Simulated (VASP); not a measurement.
# Cs3TlN2 (P-3m1) in VASP: notebook

Cs3TlN2 is run at these levels: PBE; tasks: single point, relaxation of cell and atoms.

Everything below comes from runs of VASP 6.6.1. Logs are shortened: lines on timing, memory, paths and dates and some standing lists are left out, and cuts for length are marked.

## 1. The cell of the first run

It takes space group P-3m1 (No. 164, trigonal). The conventional cell has a = 5.694 Å, b = 5.694 Å, c = 9.706 Å, α = 90.00°, β = 90.00°, γ = 120.00°. Within 4.3 Å of Cs (site symmetry 3m) lie 3 N at 3.31 Å and 3 Tl at 4.05 Å and 3 Cs at 4.13 Å. Within 2.8 Å of Cs (site symmetry -3m) lie 2 N at 2.15 Å. Within 3.6 Å of Tl (site symmetry -3m) lie 2 N at 2.70 Å. N (site symmetry 3m) has 1 Cs at 2.15 Å and 1 Tl at 2.70 Å within 2.8 Å.

The cell was generated, and may not be a known phase.

## 2. Single point, PBE

File INCAR:

```
SYSTEM = Cs3TlN2
ALGO = Normal
EDIFF = 1E-6
ENCUT = 600
GGA = PE
GGA_COMPAT = .FALSE.
ISIF = 2
ISMEAR = 0
LASPH = .TRUE.
LCHARG = .FALSE.
LREAL = .FALSE.
LWAVE = .FALSE.
NBANDS = 34
NELM = 120
PREC = Accurate
SIGMA = 0.15
```

File KPOINTS:

```
k-points
0
G
  3 3 1
  0 0 0
```

File POSCAR:

```
Cs3TlN2
1.0
    5.6942632190      0.0000000000      0.0000000000
   -2.8471316095      4.9313766035      0.0000000000
    0.0000000000      0.0000000000      9.7058825905
Cs Tl N
3 1 2
Direct
    0.3333333333      0.6666666667      0.2569620512
    0.6666666667      0.3333333333      0.7430379488
    0.0000000000      0.0000000000      0.0000000000
    0.0000000000      0.0000000000      0.5000000000
    0.0000000000      0.0000000000      0.7785276376
    0.0000000000      0.0000000000      0.2214723624
```

Potentials or basis: VASP PAW PBE potentials, release 64 (Cs_sv, Tl_d, N).

On the command line:

```console
cat potpaw_PBE.64/Cs_sv/POTCAR potpaw_PBE.64/Tl_d/POTCAR potpaw_PBE.64/N/POTCAR > POTCAR
mpirun -np 1 vasp_std > vasp.out
```

OUTCAR:

```text
SYSTEM = Cs3TlN2
   EDIFF = 1E-6
   ENCUT = 600
   GGA = PE
   ISIF = 2
   ISMEAR = 0
   LASPH = .TRUE.
   LREAL = .FALSE.
   NELM = 120
   PREC = Accurate

 ion  position               nearest neighbor table
   1  0.333  0.667  0.257-
   2  0.667  0.333  0.743-
   3  0.000  0.000  0.000-   5 2.15   6 2.15
   4  0.000  0.000  0.500-   5 2.70   6 2.70
   5  0.000  0.000  0.779-   3 2.15   4 2.70
   6  0.000  0.000  0.221-   3 2.15   4 2.70

  LATTYP: Found a hexagonal cell.
 ALAT       =     5.6942632190
 C/A-ratio  =     1.7045019201

  Lattice vectors:

 A1 = (   5.6942632190,   0.0000000000,   0.0000000000)
 A2 = (  -2.8471316095,   4.9313766035,   0.0000000000)
 A3 = (   0.0000000000,   0.0000000000,   9.7058825905)

Analysis of symmetry for initial positions (statically):
=====================================================================
 Subroutine PRICEL returns:
 Original cell was already a primitive cell.

 Routine SETGRP: Setting up the symmetry group for a
 hexagonal supercell.

 Subroutine GETGRP returns: Found 12 space group operations
 (whereof 12 operations were pure point group operations)
 out of a pool of 24 trial point group operations.

The static configuration has the point symmetry D_3d.

Analysis of symmetry for dynamics (positions and initial velocities):
=====================================================================
 Subroutine PRICEL returns:
 Original cell was already a primitive cell.

 Routine SETGRP: Setting up the symmetry group for a
 hexagonal supercell.

 Subroutine GETGRP returns: Found 12 space group operations
 (whereof 12 operations were pure point group operations)
 out of a pool of 24 trial point group operations.

The dynamic configuration has the point symmetry D_3d.

 Subroutine INISYM returns: Found 12 space group operations
 (whereof 12 operations are pure point group operations),
 and found     1 'primitive' translations

----------------------------------------------------------------------------------------

                                     Primitive cell

  volume of cell :     272.5466

  direct lattice vectors                    reciprocal lattice vectors
     5.694263219  0.000000000  0.000000000     0.175615345  0.101391567  0.000000000
    -2.847131609  4.931376604  0.000000000     0.000000000  0.202783133  0.000000000
     0.000000000  0.000000000  9.705882590     0.000000000  0.000000000  0.103030301

  length of vectors
     5.694263219  5.694263219  9.705882590     0.202783133  0.202783133  0.103030301

  position of ions in fractional coordinates (direct lattice)
     0.333333333  0.666666667  0.256962051
     0.666666667  0.333333333  0.743037949
     0.000000000  0.000000000  0.000000000
     0.000000000  0.000000000  0.500000000
     0.000000000  0.000000000  0.778527638
     0.000000000  0.000000000  0.221472362

  ion indices of the primitive-cell ions
   primitive index   ion index
                 1           1
                 2           2
                 3           3
                 4           4
                 5           5
                 6           6

----------------------------------------------------------------------------------------

 KPOINTS: k-points

Automatic generation of k-mesh.
 Grid dimensions read from file:
 generate k-points for:    3    3    1

 Generating k-lattice:

  Cartesian coordinates                     Fractional coordinates (reciprocal lattice)
     0.058538448  0.033797189  0.000000000     0.333333333 -0.000000000  0.000000000
     0.000000000  0.067594378  0.000000000     0.000000000  0.333333333  0.000000000
     0.000000000  0.000000000  0.103030301     0.000000000  0.000000000  1.000000000

  Length of vectors
     0.067594378  0.067594378  0.103030301

  Shift w.r.t. Gamma in fractional coordinates (k-lattice)
     0.000000000  0.000000000  0.000000000

 Subroutine IBZKPT returns following result:
 ===========================================

 Found      3 irreducible k-points:

 Following reciprocal coordinates:
            Coordinates               Weight
  0.000000  0.000000  0.000000      1.000000
  0.333333 -0.000000  0.000000      6.000000
  0.333333  0.333333  0.000000      2.000000
   k-points           NKPTS =      3   k-points in BZ     NKDIM =      3   number of bands    NBANDS=     34
   number of dos      NEDOS =    301   number of ions     NIONS =      6
   total plane-waves  NPLWV = 184320
   dimension x,y,z NGX =    48 NGY =   48 NGZ =   80
   dimension x,y,z NGXF=    96 NGYF=   96 NGZF=  160
   ions per type =               3   1   2
   NGX,Y,Z   is equivalent  to a cutoff of  14.01, 14.01, 13.70 a.u.
   NGXF,Y,Z  is equivalent  to a cutoff of  28.03, 28.03, 27.41 a.u.
 SYSTEM =  Cs3TlN2
   PREC   = accura    normal or accurate (medium, high low for compatibility)
   ISTART =      0    job   : 0-new  1-cont  2-samecut
   ICHARG =      2    charge: 1-file 2-atom 10-const
   ISPIN  =      1    spin polarized calculation?
   LNONCOLLINEAR =      F non collinear calculations
   LSORBIT =      F    spin-orbit coupling
   LASPH  =      T    aspherical Exc in radial PAW
   ENCUT  =  600.0 eV  44.10 Ry    6.64 a.u.  11.37 11.37 19.39*2*pi/ulx,y,z
   NELM   =    120;   NELMIN=  2; NELMDL= -5     # of ELM steps
   EDIFF  = 0.1E-05   stopping-criterion for ELM
   LREAL  =      F    real-space projection
   EDIFFG = 0.1E-04   stopping-criterion for IOM
   NSW    =      0    number of steps for IOM
   IBRION =     -1    ionic relax: 0-MD 1-quasi-New 2-CG
   NFREE  =      0    steps in history (QN), initial steepest desc. (CG)
   ISIF   =      2    stress and relaxation
   ISYM   =      2    0-nonsym 1-usesym 2-fastsym
   POTIM  = 0.5000    time-step for ionic-motion
   TEBEG  =    0.0;   TEEND  =   0.0 temperature during run
   PSTRESS=    0.0 pullay stress
   NELECT =      50.0000    total number of electrons
   NUPDOWN=      -1.0000    fix difference up-down
   EMIN   =  10.00;   EMAX   =-10.00  energy-range for DOS
   EFERMI =   0.00;   METHOD = LEGACY
   ISMEAR =     0;   SIGMA  =   0.15  broadening in eV -4-tet -1-fermi 0-gaus
   EFERMI_NEDOS =   21; number of points for ismear=-14 and -15
   IALGO  =     38    algorithm
   IMIX   =      4    mixing-type and parameters
     AMIX     =   0.40;   BMIX     =  1.00
     AMIX_MAG =   1.60;   BMIX_MAG =  1.00
  volume/ion in A,a.u.               =      45.42       306.54
  Fermi-wavevector in a.u.,A,eV,Ry     =   0.930218  1.757857 11.773188  0.865305
  Thomas-Fermi vector in A             =   2.056583
   LORBIT       =      0    0 simple, 1 ext, 2 COOP (PROOUT), +10 PAW based schemes
   GGA     = PE    functional components
   LHFCALC =     F    Hartree Fock is set to
   AEXX    =    0.0000 exact exchange contribution
   IVDW    =     0    specifies the selected vdW correction
   LEPSILON=     F    determine dielectric tensor
   LRPA    =     F    only Hartree local field effects (RPA)
 non-spin polarized calculation
 Gauss-broadening in eV      SIGMA  =   0.15
  energy-cutoff  :      600.00
  volume of cell :      272.55
 maximum number of plane-waves:      9114
 NGX is ok and might be reduce to    48

 number of electron      50.0000002 magnetization

 Free energy of the ion-electron system (eV)
  ---------------------------------------------------
  ext. energy  EPLUGINS =         0.00000000
  ---------------------------------------------------
  free energy    TOTEN  =       -15.05910979 eV

  energy without entropy =      -15.05878331  energy(sigma->0) =      -15.05894655

 E-fermi :   1.5175     XC(G=0):  -6.8342

 val. band max:        1.1724503920   @ k =   0.3333   0.3333   0.0000
 cond. band min:       1.8234818077   @ k =   0.0000   0.0000   0.0000
 fundamental gap:      0.6510314157
 Fermi energy:         1.5175331184

 k-point     1 :       0.0000    0.0000    0.0000
  band No.  band energies     occupation
      1     -21.1354      2.00000
      2     -21.0718      2.00000
      3     -20.9476      2.00000
      4     -12.3967      2.00000
      5     -10.6204      2.00000
      6     -10.3318      2.00000
[... 26 lines left out ...]
     33       4.6779      0.00000
     34       5.4895      0.00000

 k-point     2 :       0.3333   -0.0000    0.0000
  band No.  band energies     occupation
      1     -21.0992      2.00000
      2     -21.0694      2.00000
      3     -20.9799      2.00000
      4     -12.4233      2.00000
      5     -10.6514      2.00000
      6     -10.3314      2.00000
[... 26 lines left out ...]
     33       5.4821      0.00000
     34       5.7100      0.00000

 k-point     3 :       0.3333    0.3333    0.0000
  band No.  band energies     occupation
      1     -21.0686      2.00000
      2     -21.0686      2.00000
      3     -21.0082      2.00000
      4     -12.4363      2.00000
      5     -10.6670      2.00000
      6     -10.3276      2.00000
[... 26 lines left out ...]
     33       5.3466      0.00000
     34       5.8999      0.00000

------------------------ aborting loop because EDIFF is reached ----------------------------------------

  FORCE on cell =-STRESS in cart. coord.  units (eV):
  Direction    XX          YY          ZZ          XY          YZ          ZX
  --------------------------------------------------------------------------------------
  -------------------------------------------------------------------------------------
  Total        0.0538572      0.0538572      0.8526561      0.0000000     -0.0000000      0.0000000
  in kB        0.3166018      0.3166018      5.0123771      0.0000000     -0.0000000      0.0000000
  external PRESSURE =       1.8818602 kB  Pullay stress =       0.0000000 kB

 VOLUME and BASIS-vectors are now :
 -----------------------------------------------------------------------------
  energy-cutoff  :      600.00
  volume of cell :      272.55
      direct lattice vectors                 reciprocal lattice vectors
     5.694263219  0.000000000  0.000000000     0.175615345  0.101391567  0.000000000
    -2.847131609  4.931376604  0.000000000     0.000000000  0.202783133  0.000000000
     0.000000000  0.000000000  9.705882590     0.000000000  0.000000000  0.103030301

 POSITION                                       TOTAL-FORCE (eV/Angst)
 -----------------------------------------------------------------------------------
     -0.00000      3.28758      2.49404         0.000000      0.000000      0.047342
      2.84713      1.64379      7.21184        -0.000000     -0.000000     -0.047342
      0.00000      0.00000      0.00000         0.000000      0.000000      0.000000
      0.00000      0.00000      4.85294         0.000000      0.000000      0.000000
      0.00000      0.00000      7.55630        -0.000000      0.000000     -0.243996
      0.00000      0.00000      2.14958         0.000000      0.000000      0.243996
 -----------------------------------------------------------------------------------
    total drift:                                0.000000     -0.000000      0.000000

  FREE ENERGIE OF THE ION-ELECTRON SYSTEM (eV)
  ---------------------------------------------------
  free  energy   TOTEN  =       -15.0591097904 eV

  energy  without entropy=      -15.0587833068  energy(sigma->0) =      -15.05894655
```

Wall time 82 s (1 thread of Intel Xeon 8481C, shared host); peak memory 0.46 GiB.

What came out:

```yaml
Free_energy: -15.0591 eV
Pressure: 0.2 GPa
Largest_force: 0.244 eV/Å
Band_gap_on_the_k_mesh: 0.65 eV (least direct gap 0.77 eV)
```

Forces on the atoms (eV/Å):
```
Cs   0.000  0.000  0.047
Cs   0.000  0.000 -0.047
Cs   0.000  0.000  0.000
Tl   0.000  0.000  0.000
N    0.000  0.000 -0.244
N    0.000  0.000  0.244
```

Caveat: the k points lie up to 0.65 Å⁻¹ apart; spin-orbit coupling is left out, which moves the levels of the heavy elements. A k mesh can miss the band edges.

## 3. Relaxation of cell and atoms, PBE

This run uses another cell than the first one, of 34.98 Å³/atom.

File INCAR:

```
SYSTEM = Cs3TlN2
  PREC = Accurate
  ENCUT = 600
  EDIFF = 1E-7
  ISMEAR = 0
  SIGMA = 0.15
  LREAL = .False.
  LASPH = .True.
  NELM = 120
  ALGO = Normal
  ISIF = 3
  LWAVE = .False.
  LCHARG = .False.
  GGA = PE
  IBRION = 2
  NSW = 36
  EDIFFG = -0.08
  GGA_COMPAT = .False.
  NELMIN = 4
```

File KPOINTS:

```
regular mesh
0
Gamma
  3 3 1
  0 0 0
```

File POSCAR:

```
Cs3TlN2
1.0
    4.7108534400      0.0000000000      0.0000000000
   -2.3554267200      4.0797187500      0.0000000000
    0.0000000000      0.0000000000     10.9209718300
Cs Tl N
3 1 2
Direct
    0.3333333300      0.6666666700      0.4186634100
    0.6666666700      0.3333333300      0.5813365900
    0.0000000000      0.0000000000      0.0000000000
    0.0000000000      0.0000000000      0.5000000000
    0.0000000000      0.0000000000      0.8104660500
    0.0000000000      0.0000000000      0.1895339500
```

Potentials or basis: VASP PAW PBE potentials, release 64 (Cs_sv, Tl_d, N).

On the command line:

```console
cat potpaw_PBE.64/Cs_sv/POTCAR potpaw_PBE.64/Tl_d/POTCAR potpaw_PBE.64/N/POTCAR > POTCAR
mpirun -np 1 vasp_std > vasp.out
```

Run time: 24 min. Hardware: 1 thread of Intel Xeon 8481C, shared host; peak memory 0.41 GiB.

The run converged. Its results:

```yaml
Free_energy: -18.1673 eV
Relaxed_volume: 46.27 Å³/atom
Relaxed_cell: a = 5.664 Å, b = 5.664 Å, c = 9.991 Å, α = 90.00°, β = 90.00°, γ = 120.00°
Space_group_after_relaxing_to_0.1_Å: P-3m1 (No. 164)
Energy_gained_by_relaxing: 1902.2 meV/atom
Ionic_steps: 35
Pressure_after_relaxing: 0.0 GPa
Largest_force_after_relaxing: 0.056 eV/Å
Band_gap_on_the_k_mesh: zero (bands 25 and 26 overlap by 0.18 eV)
```

Forces in eV/Å, atoms in the order of the input:
```
Cs   0.000  0.000 -0.056
Cs   0.000  0.000  0.056
Cs   0.000  0.000  0.000
Tl   0.000  0.000  0.000
N    0.000  0.000  0.031
N    0.000  0.000 -0.031
```

Step by step:
```tsv
step	energy change (eV)	largest force (eV/Å)	pressure (GPa)	volume (Å³)
1	0.0000	5.0643	13.02	209.89
2	-5.0389	1.5880	0.54	307.77
3	-5.3094	1.3478	-0.22	331.02
4	-5.4738	1.0004	-1.25	380.79
5	-5.4776	1.0601	-1.08	370.76
6	-6.0374	1.0262	-1.04	353.86
7	-6.6923	4.3679	1.61	299.71
8	-6.7964	1.8390	-0.30	323.14
9	-6.8700	2.6066	0.24	314.05
10	-7.1773	2.2081	0.18	307.77
11	-7.4595	0.4950	0.62	288.55
12	-7.4915	0.6906	0.52	292.40
13	-7.6531	0.5289	0.00	295.92
14	-7.7092	0.5363	-0.31	298.75
15	-7.7351	0.5397	-0.55	304.01
16	-8.1605	3.1315	-0.84	313.03
17	-8.2314	0.9743	-1.75	325.32
18	-8.4071	1.6956	-1.51	320.01
19	-8.4107	2.0507	-1.38	318.06
20	-8.5626	1.8306	-1.51	316.23
21	-8.7791	1.5097	-1.65	312.07
22	-8.9594	1.3002	-1.48	302.68
23	-9.5934	1.7994	-1.41	289.58
24	-11.1122	0.8047	1.80	251.10
25	-11.0647	0.6705	0.36	258.90
26	-11.1302	0.2946	1.15	254.17
27	-11.1307	0.3072	1.33	253.22
28	-11.2571	0.9330	1.15	262.14
29	-11.2782	1.4807	1.13	269.03
30	-11.3625	0.7926	0.26	278.41
31	-11.3821	0.3140	-0.34	286.13
32	-11.3905	0.2712	-0.29	284.79
33	-11.4082	0.1359	-0.14	280.77
34	-11.4029	0.1682	0.27	272.81
35	-11.4131	0.0557	0.01	277.63
```

Final structure:
```
CELL_PARAMETERS angstrom
5.66446 0.00000 0.00000
-2.83223 4.90556 0.00000
0.00000 0.00000 9.99115
ATOMIC_POSITIONS crystal
Cs 0.33333 0.66667 0.29902
Cs 0.66667 0.33333 0.70098
Cs 0.00000 0.00000 0.00000
Tl 0.00000 0.00000 0.50000
N 0.00000 0.00000 0.70186
N 0.00000 0.00000 0.29814
```

Levels at points of the mesh, in eV from the Fermi level:
| k point | band 22 | band 23 | band 24 | band 25 | band 26 | band 27 | band 28 | band 29 |
| --- | --- | --- | --- | --- | --- | --- | --- | --- |
| (0.00, 0.00, 0.00) | -1.19 | -1.19 | -0.32 | -0.32 | -0.30 | 1.88 | 2.50 | 2.51 |

Caveat: the k points lie up to 0.63 Å⁻¹ apart in the final cell; the volume moved by over 15 % at a fixed basis, so the end points are rough; spin-orbit coupling is left out, which moves the levels of the heavy elements; the relaxation stopped at a loose force limit of 0.08 eV/Å, so its end isn't a converged minimum.

The gap in the log of VASP goes by the Fermi energy; the results here count the filled bands.